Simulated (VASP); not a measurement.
# GaAs (R3m) in VASP: further runs

The runs below take GaAs through electric field gradients, with PBE.

All numbers are computed with VASP 6.6.1; they aren't measurements. Logs are shortened: lines on timing, memory, paths and dates and some standing lists are left out, and cuts for length are marked.

## Step 1: The cell of the first run

Symmetry: R3m, No. 160, trigonal system. The conventional cell has a = 3.978 Å, b = 3.978 Å, c = 9.890 Å, α = 90.00°, β = 90.00°, γ = 120.00°. Within 3.2 Å of Ga (site symmetry 3m) lie 4 As at 2.44 to 2.47 Å. As (site symmetry 3m) has 4 Ga at 2.44 to 2.47 Å within 3.2 Å.

## Step 2: Electric field gradients, PBE (equal xy, yz and zx shear strains of +1 %)

File INCAR:

```
PREC = Accurate
ENCUT = 400
EDIFF = 1E-8
ISMEAR = -1
SIGMA = 0.05
LREAL = F
LASPH = T
NELM = 120
ALGO = Normal
ISIF = 2
LWAVE = F
LCHARG = F
GGA = PE
LEFG = T
NBANDS = 16
GGA_COMPAT = F
```

File KPOINTS:

```
Automatic mesh
0
Gamma
  11 11 11
```

File POSCAR:

```
GaAs
1.0
    0.0282685000      2.8409842500      2.8409842500
    2.8409842500      0.0282685000      2.8409842500
    2.8409842500      2.8409842500      0.0282685000
Ga As
1 1
Direct
    0.0000000000      0.0000000000      0.0000000000
    0.7500000000      0.7500000000      0.7500000000
```

Potentials or basis: VASP PAW PBE potentials, release 64 (Ga_d, As).

On the command line:

```bash
cat potpaw_PBE.64/Ga_d/POTCAR potpaw_PBE.64/As/POTCAR > POTCAR
mpirun -np 1 vasp_std > vasp.out
```

OUTCAR:

```text
PREC = Accurate
   ENCUT = 400
   EDIFF = 1E-8
   ISMEAR = -1
   LREAL = F
   LASPH = T
   NELM = 120
   ISIF = 2
   GGA = PE

 ion  position               nearest neighbor table
   1  0.000  0.000  0.000-   2 2.44   2 2.44   2 2.44   2 2.47
   2  0.750  0.750  0.750-   1 2.44   1 2.44   1 2.44   1 2.47

  LATTYP: Found a trigonal (rhomboedric) cell.
 ALAT       =     4.0178579026
 COS(alpha) =     0.5099250056

  Lattice vectors:

 A1 = (   0.0282685000,   2.8409842500,   2.8409842500)
 A2 = (   2.8409842500,   0.0282685000,   2.8409842500)
 A3 = (   2.8409842500,   2.8409842500,   0.0282685000)

Analysis of symmetry for initial positions (statically):
=====================================================================
 Subroutine PRICEL returns:
 Original cell was already a primitive cell.

 Routine SETGRP: Setting up the symmetry group for a
 trigonal (rhombohedral) supercell.

 Subroutine GETGRP returns: Found  6 space group operations
 (whereof  6 operations were pure point group operations)
 out of a pool of 12 trial point group operations.

The static configuration has the point symmetry C_3v.

Analysis of symmetry for dynamics (positions and initial velocities):
=====================================================================
 Subroutine PRICEL returns:
 Original cell was already a primitive cell.

 Routine SETGRP: Setting up the symmetry group for a
 trigonal (rhombohedral) supercell.

 Subroutine GETGRP returns: Found  6 space group operations
 (whereof  6 operations were pure point group operations)
 out of a pool of 12 trial point group operations.

The dynamic configuration has the point symmetry C_3v.

 Subroutine INISYM returns: Found  6 space group operations
 (whereof  6 operations are pure point group operations),
 and found     1 'primitive' translations

----------------------------------------------------------------------------------------

                                     Primitive cell

  volume of cell :      45.1758

  direct lattice vectors                    reciprocal lattice vectors
     0.028268500  2.840984250  2.840984250    -0.178644162  0.176884121  0.176884121
     2.840984250  0.028268500  2.840984250     0.176884121 -0.178644162  0.176884121
     2.840984250  2.840984250  0.028268500     0.176884121  0.176884121 -0.178644162

  length of vectors
     4.017857903  4.017857903  4.017857903     0.307391804  0.307391804  0.307391804

  position of ions in fractional coordinates (direct lattice)
     0.000000000  0.000000000  0.000000000
     0.750000000  0.750000000  0.750000000

  ion indices of the primitive-cell ions
   primitive index   ion index
                 1           1
                 2           2

----------------------------------------------------------------------------------------

 KPOINTS: Automatic mesh

Automatic generation of k-mesh.
 Grid dimensions read from file:
 generate k-points for:   11   11   11

 Generating k-lattice:

  Cartesian coordinates                     Fractional coordinates (reciprocal lattice)
    -0.016240378  0.016080375  0.016080375     0.090909091  0.000000000  0.000000000
     0.016080375 -0.016240378  0.016080375     0.000000000  0.090909091  0.000000000
     0.016080375  0.016080375 -0.016240378     0.000000000  0.000000000  0.090909091

  Length of vectors
     0.027944709  0.027944709  0.027944709

  Shift w.r.t. Gamma in fractional coordinates (k-lattice)
     0.000000000  0.000000000  0.000000000

 Subroutine IBZKPT returns following result:
 ===========================================

 Found    146 irreducible k-points:

 Following reciprocal coordinates:
            Coordinates               Weight
  0.000000  0.000000  0.000000      1.000000
  0.090909  0.000000  0.000000      6.000000
  0.181818 -0.000000  0.000000      6.000000
  0.272727 -0.000000 -0.000000      6.000000
  0.363636 -0.000000 -0.000000      6.000000
  0.454545 -0.000000 -0.000000      6.000000
[... 16 lines left out ...]
 -0.272727  0.181818 -0.000000     12.000000
 -0.181818  0.181818  0.000000      6.000000
 [... further k-points ...]
   k-points           NKPTS =    146   k-points in BZ     NKDIM =    146   number of bands    NBANDS=     16
   number of dos      NEDOS =    301   number of ions     NIONS =      2
   total plane-waves  NPLWV =  21952
   dimension x,y,z NGX =    28 NGY =   28 NGZ =   28
   dimension x,y,z NGXF=    56 NGYF=   56 NGZF=   56
   ions per type =               1   1
   NGX,Y,Z   is equivalent  to a cutoff of  11.59, 11.59, 11.59 a.u.
   NGXF,Y,Z  is equivalent  to a cutoff of  23.17, 23.17, 23.17 a.u.
 SYSTEM =  unknown system
   PREC   = accura    normal or accurate (medium, high low for compatibility)
   ISTART =      0    job   : 0-new  1-cont  2-samecut
   ICHARG =      2    charge: 1-file 2-atom 10-const
   ISPIN  =      1    spin polarized calculation?
   LNONCOLLINEAR =      F non collinear calculations
   LSORBIT =      F    spin-orbit coupling
   LASPH  =      T    aspherical Exc in radial PAW
   ENCUT  =  400.0 eV  29.40 Ry    5.42 a.u.   6.55  6.55  6.55*2*pi/ulx,y,z
   NELM   =    120;   NELMIN=  2; NELMDL= -5     # of ELM steps
   EDIFF  = 0.1E-07   stopping-criterion for ELM
   LREAL  =      F    real-space projection
   EDIFFG = 0.1E-06   stopping-criterion for IOM
   NSW    =      0    number of steps for IOM
   IBRION =     -1    ionic relax: 0-MD 1-quasi-New 2-CG
   NFREE  =      0    steps in history (QN), initial steepest desc. (CG)
   ISIF   =      2    stress and relaxation
   ISYM   =      2    0-nonsym 1-usesym 2-fastsym
   POTIM  = 0.5000    time-step for ionic-motion
   TEBEG  =    0.0;   TEEND  =   0.0 temperature during run
   PSTRESS=    0.0 pullay stress
   NELECT =      18.0000    total number of electrons
   NUPDOWN=      -1.0000    fix difference up-down
   EMIN   =  10.00;   EMAX   =-10.00  energy-range for DOS
   EFERMI =   0.00;   METHOD = LEGACY
   ISMEAR =    -1;   SIGMA  =   0.05  broadening in eV -4-tet -1-fermi 0-gaus
   EFERMI_NEDOS =   21; number of points for ismear=-14 and -15
   IALGO  =     38    algorithm
   IMIX   =      4    mixing-type and parameters
     AMIX     =   0.40;   BMIX     =  1.00
     AMIX_MAG =   1.60;   BMIX_MAG =  1.00
  volume/ion in A,a.u.               =      22.59       152.43
  Fermi-wavevector in a.u.,A,eV,Ry     =   1.204658  2.276473 19.744783  1.451201
  Thomas-Fermi vector in A             =   2.340377
   LORBIT       =      0    0 simple, 1 ext, 2 COOP (PROOUT), +10 PAW based schemes
   GGA     = PE    functional components
   LHFCALC =     F    Hartree Fock is set to
   AEXX    =    0.0000 exact exchange contribution
   IVDW    =     0    specifies the selected vdW correction
   LEPSILON=     F    determine dielectric tensor
   LRPA    =     F    only Hartree local field effects (RPA)
 non-spin polarized calculation
  energy-cutoff  :      400.00
  volume of cell :       45.18
 maximum number of plane-waves:       869
 NGX is ok and might be reduce to    28
   NGX = 13   NGY = 13   NGZ = 13

 number of electron      17.9999988 magnetization

 Free energy of the ion-electron system (eV)
  ---------------------------------------------------
  ext. energy  EPLUGINS =         0.00000000
  ---------------------------------------------------
  free energy    TOTEN  =        -8.24688863 eV

  energy without entropy =       -8.24687588  energy(sigma->0) =       -8.24688226

 E-fermi :   4.2318     XC(G=0):  -9.5885

 val. band max:        3.9471050867   @ k =   0.0000   0.0000   0.0000
 cond. band min:       4.4491996507   @ k =   0.0000   0.0000   0.0000
 fundamental gap:      0.5020945641
 Fermi energy:         4.2318047096

 k-point     1 :       0.0000    0.0000    0.0000
  band No.  band energies     occupation
      1     -10.8748      2.00000
      2     -10.8748      2.00000
      3     -10.8723      2.00000
      4     -10.7946      2.00000
      5     -10.7946      2.00000
      6      -8.7954      2.00000
[... 8 lines left out ...]
     15      14.0571      0.00000
     16      14.0571      0.00000
[... 419 lines left out ...]
 k-point    24 :      -0.1818    0.1818    0.0000
  band No.  band energies     occupation
      1     -10.9309      2.00000
      2     -10.8583      2.00000
      3     -10.8549      2.00000
      4     -10.7978      2.00000
      5     -10.7919      2.00000
      6      -7.8228      2.00000
[... 8 lines left out ...]
     15      14.2290      0.00000
     16      14.9364      0.00000

 [... further k-points ...]

------------------------ aborting loop because EDIFF is reached ----------------------------------------

  FORCE on cell =-STRESS in cart. coord.  units (eV):
  Direction    XX          YY          ZZ          XY          YZ          ZX
  --------------------------------------------------------------------------------------
  -------------------------------------------------------------------------------------
  Total        0.9366547      0.9366547      0.9366547     -0.2168196     -0.2168196     -0.2168196
  in kB       33.2188242     33.2188242     33.2188242     -7.6895931     -7.6895931     -7.6895931
  external PRESSURE =      33.2188242 kB  Pullay stress =       0.0000000 kB

 VOLUME and BASIS-vectors are now :
 -----------------------------------------------------------------------------
  energy-cutoff  :      400.00
  volume of cell :       45.18
      direct lattice vectors                 reciprocal lattice vectors
     0.028268500  2.840984250  2.840984250    -0.178644162  0.176884121  0.176884121
     2.840984250  0.028268500  2.840984250     0.176884121 -0.178644162  0.176884121
     2.840984250  2.840984250  0.028268500     0.176884121  0.176884121 -0.178644162

 POSITION                                       TOTAL-FORCE (eV/Angst)
 -----------------------------------------------------------------------------------
      0.00000      0.00000      0.00000        -0.075249     -0.075249     -0.075249
      4.28268      4.28268      4.28268         0.075249      0.075249      0.075249
 -----------------------------------------------------------------------------------
    total drift:                                0.000108      0.000108      0.000108

  FREE ENERGIE OF THE ION-ELECTRON SYSTEM (eV)
  ---------------------------------------------------
  free  energy   TOTEN  =        -8.2468886287 eV

  energy  without entropy=       -8.2468758832  energy(sigma->0) =       -8.24688226

 Electric field gradients (V/A^2)
---------------------------------------------------------------------
 ion       V_xx      V_yy      V_zz      V_xy      V_xz      V_yz
---------------------------------------------------------------------
   1      -0.000     0.000     0.000     4.211     4.211     4.211
   2       0.000     0.000     0.000     4.274     4.274     4.274
---------------------------------------------------------------------

 Electric field gradients after diagonalization (V/A^2)
 (convention: |V_zz| > |V_xx| > |V_yy|)
----------------------------------------------------------------------
 ion       V_xx      V_yy      V_zz     asymmetry (V_yy - V_xx)/ V_zz
----------------------------------------------------------------------
   1      -4.211    -4.211     8.423       0.000
   2      -4.274    -4.274     8.548       0.000
----------------------------------------------------------------------

           NMR quadrupolar parameters

 Cq : quadrupolar parameter    Cq=e*Q*V_zz/h
 eta: asymmetry parameters     (V_yy - V_xx)/ V_zz
 Q  : nuclear electric quadrupole moment in mb (millibarn)
----------------------------------------------------------------------
 ion       Cq(MHz)       eta       Q (mb)
----------------------------------------------------------------------
   1       0.020       0.000       1.000
   2       0.021       0.000       1.000
----------------------------------------------------------------------
```

Run time: 48 s. Hardware: 1 thread of Intel Xeon Platinum 8559C (Emerald Rapids), shared host; peak memory 0.21 GiB.

What came out:

| Quantity | Value |
| --- | --- |
| Free energy | -8.2469 eV |
| Pressure | 3.3 GPa |
| Largest force | 0.130 eV/Å |
| Band gap on the k mesh | 0.50 eV |
| Largest electric field gradient by atom | Ga +8.4; As +8.5 V/Å² |

Forces on the atoms (eV/Å):
```
Ga  -0.075 -0.075 -0.075
As   0.075  0.075  0.075
```

Stress tensor (GPa, compression positive):
```
 3.32 -0.77 -0.77
-0.77  3.32 -0.77
-0.77 -0.77  3.32
```

Levels at points of the mesh, in eV from the valence-band top:
| k point | band 7 | band 8 | band 9 | band 10 | band 11 | band 12 |
| --- | --- | --- | --- | --- | --- | --- |
| (0.00, 0.00, 0.00) | -0.05 | 0.00 | 0.00 | 0.50 | 3.59 | 3.78 |

Electric field gradients, principal values (V/Å²):
```csv
atom,least,middle,greatest (by size)
1 Ga,-4.211,-4.211,8.423
2 As,-4.274,-4.274,8.548
```

Caveat: the cell differs from its parent crystal (equal xy, yz and zx shear strains of +1 %); the cell stands under pressure; semilocal functionals underestimate gaps, and a narrow one can read as zero; without QUAD_EFG the Cq values of the log hold for a quadrupole moment of 1 mb, not for the nuclei.

## Step 3: Electric field gradients, PBE (equal xy, yz and zx shear strains of +3 %)

File INCAR:

```
ALGO = Normal
EDIFF = 1E-8
ENCUT = 400
GGA = PE
GGA_COMPAT = F
ISIF = 2
ISMEAR = -1
LASPH = T
LCHARG = F
LEFG = T
LREAL = F
LWAVE = F
NBANDS = 16
NELM = 120
PREC = Accurate
SIGMA = 0.05
```

File KPOINTS:

```
k-points
0
Gamma
  11 11 11
```

File POSCAR:

```
GaAs
1.0
    0.0848055000      2.8692527500      2.8692527500
    2.8692527500      0.0848055000      2.8692527500
    2.8692527500      2.8692527500      0.0848055000
Ga As
1 1
Direct
    0.0000000000      0.0000000000      0.0000000000
    0.7500000000      0.7500000000      0.7500000000
```

Potentials or basis: VASP PAW PBE potentials, release 64 (Ga_d, As).

On the command line:

```bash
cat potpaw_PBE.64/Ga_d/POTCAR potpaw_PBE.64/As/POTCAR > POTCAR
mpirun -np 1 vasp_std > vasp.out
```

OUTCAR:

```text
EDIFF = 1E-8
   ENCUT = 400
   GGA = PE
   ISIF = 2
   ISMEAR = -1
   LASPH = T
   LREAL = F
   NELM = 120
   PREC = Accurate

 ion  position               nearest neighbor table
   1  0.000  0.000  0.000-   2 2.42   2 2.42   2 2.42   2 2.52
   2  0.750  0.750  0.750-   1 2.42   1 2.42   1 2.42   1 2.52

  LATTYP: Found a trigonal (rhomboedric) cell.
 ALAT       =     4.0586222613
 COS(alpha) =     0.5293254421

  Lattice vectors:

 A1 = (   0.0848055000,   2.8692527500,   2.8692527500)
 A2 = (   2.8692527500,   0.0848055000,   2.8692527500)
 A3 = (   2.8692527500,   2.8692527500,   0.0848055000)

Analysis of symmetry for initial positions (statically):
=====================================================================
 Subroutine PRICEL returns:
 Original cell was already a primitive cell.

 Routine SETGRP: Setting up the symmetry group for a
 trigonal (rhombohedral) supercell.

[... 644 lines left out ...]
      direct lattice vectors                 reciprocal lattice vectors
     0.084805500  2.869252750  2.869252750    -0.182183934  0.176953773  0.176953773
     2.869252750  0.084805500  2.869252750     0.176953773 -0.182183934  0.176953773
     2.869252750  2.869252750  0.084805500     0.176953773  0.176953773 -0.182183934

 POSITION                                       TOTAL-FORCE (eV/Angst)
 -----------------------------------------------------------------------------------
      0.00000      0.00000      0.00000        -0.200865     -0.200865     -0.200865
      4.36748      4.36748      4.36748         0.200865      0.200865      0.200865
 -----------------------------------------------------------------------------------
    total drift:                                0.000258      0.000258      0.000258

  FREE ENERGIE OF THE ION-ELECTRON SYSTEM (eV)
  ---------------------------------------------------
  free  energy   TOTEN  =        -8.2211994587 eV

  energy  without entropy=       -8.2211804798  energy(sigma->0) =       -8.22118997

 Electric field gradients (V/A^2)
---------------------------------------------------------------------
 ion       V_xx      V_yy      V_zz      V_xy      V_xz      V_yz
---------------------------------------------------------------------
   1       0.000     0.000    -0.000    12.561    12.561    12.561
   2       0.000    -0.000     0.000    12.654    12.654    12.654
---------------------------------------------------------------------

 Electric field gradients after diagonalization (V/A^2)
 (convention: |V_zz| > |V_xx| > |V_yy|)
----------------------------------------------------------------------
 ion       V_xx      V_yy      V_zz     asymmetry (V_yy - V_xx)/ V_zz
----------------------------------------------------------------------
   1     -12.561   -12.561    25.122       0.000
   2     -12.654   -12.654    25.308       0.000
----------------------------------------------------------------------

           NMR quadrupolar parameters

 Cq : quadrupolar parameter    Cq=e*Q*V_zz/h
 eta: asymmetry parameters     (V_yy - V_xx)/ V_zz
 Q  : nuclear electric quadrupole moment in mb (millibarn)
----------------------------------------------------------------------
 ion       Cq(MHz)       eta       Q (mb)
----------------------------------------------------------------------
   1       0.061       0.000       1.000
   2       0.061       0.000       1.000
----------------------------------------------------------------------
```

OSZICAR:

```text
N       E                     dE             d eps       ncg     rms          rms(c)
DAV:   1     0.747245320580E+02    0.74725E+02   -0.78719E+03  4800   0.134E+03
DAV:   2    -0.276293003290E+01   -0.77487E+02   -0.74094E+02  5456   0.274E+02
DAV:   3    -0.830329571079E+01   -0.55404E+01   -0.55266E+01  5664   0.605E+01
DAV:   4    -0.838276346109E+01   -0.79468E-01   -0.79461E-01  5824   0.816E+00
DAV:   5    -0.838389468682E+01   -0.11312E-02   -0.11312E-02  5848   0.865E-01    0.292E+00
DAV:   6    -0.823995353621E+01    0.14394E+00   -0.21379E-01  7192   0.790E+00    0.176E+00
DAV:   7    -0.821983152899E+01    0.20122E-01   -0.65600E-02  5584   0.185E+00    0.562E-01
DAV:   8    -0.822067913775E+01   -0.84761E-03   -0.10559E-02  5704   0.113E+00    0.116E-01
DAV:   9    -0.822108373456E+01   -0.40460E-03   -0.95183E-04  5680   0.342E-01    0.504E-02
DAV:  10    -0.822114943351E+01   -0.65699E-04   -0.74775E-05  6224   0.926E-02    0.272E-02
DAV:  11    -0.822119887707E+01   -0.49444E-04   -0.67465E-05  5320   0.631E-02    0.266E-03
DAV:  12    -0.822119930934E+01   -0.43227E-06   -0.16656E-06  6000   0.185E-02    0.151E-03
DAV:  13    -0.822119945508E+01   -0.14575E-06   -0.47341E-07  5728   0.487E-03    0.615E-04
DAV:  14    -0.822119945867E+01   -0.35861E-08   -0.16100E-08  5816   0.893E-04
   1 F= -.82211995E+01 E0= -.82211900E+01  d E =-.189789E-04
```

stdout:

```text
POSCAR found type information on POSCAR GaAs
 POSCAR found :  2 types and       2 ions
 scaLAPACK will be used
 LDA part: xc-table for (Slater+PW92), standard interpolation
 POSCAR, INCAR and KPOINTS ok, starting setup
 FFT: planning ... GRIDC
 FFT: planning ... GRID_SOFT
 FFT: planning ... GRID
 WAVECAR not read
 entering main loop
ion   1

ion   2
```

Run time: 46 s. Hardware: 1 thread of Intel Xeon Platinum 8559C (Emerald Rapids), shared host; peak memory 0.21 GiB.

What came out:

* Free energy: -8.2212 eV
* Pressure: 3.6 GPa
* Largest force: 0.348 eV/Å
* Band gap on the k mesh: 0.44 eV
* Largest electric field gradient by atom: Ga +25.1; As +25.3 V/Å²

Forces on the atoms (eV/Å):
```
Ga  -0.201 -0.201 -0.201
As   0.201  0.201  0.201
```

Electric field gradients, principal values (V/Å²):
```csv
atom,least,middle,greatest (by size)
1 Ga,-12.561,-12.561,25.122
2 As,-12.654,-12.654,25.308
```

Caveat: the cell differs from its parent crystal (equal xy, yz and zx shear strains of +3 %); the cell stands under pressure; semilocal functionals underestimate gaps, and a narrow one can read as zero; without QUAD_EFG the Cq values of the log hold for a quadrupole moment of 1 mb, not for the nuclei. A k mesh can miss the band edges.
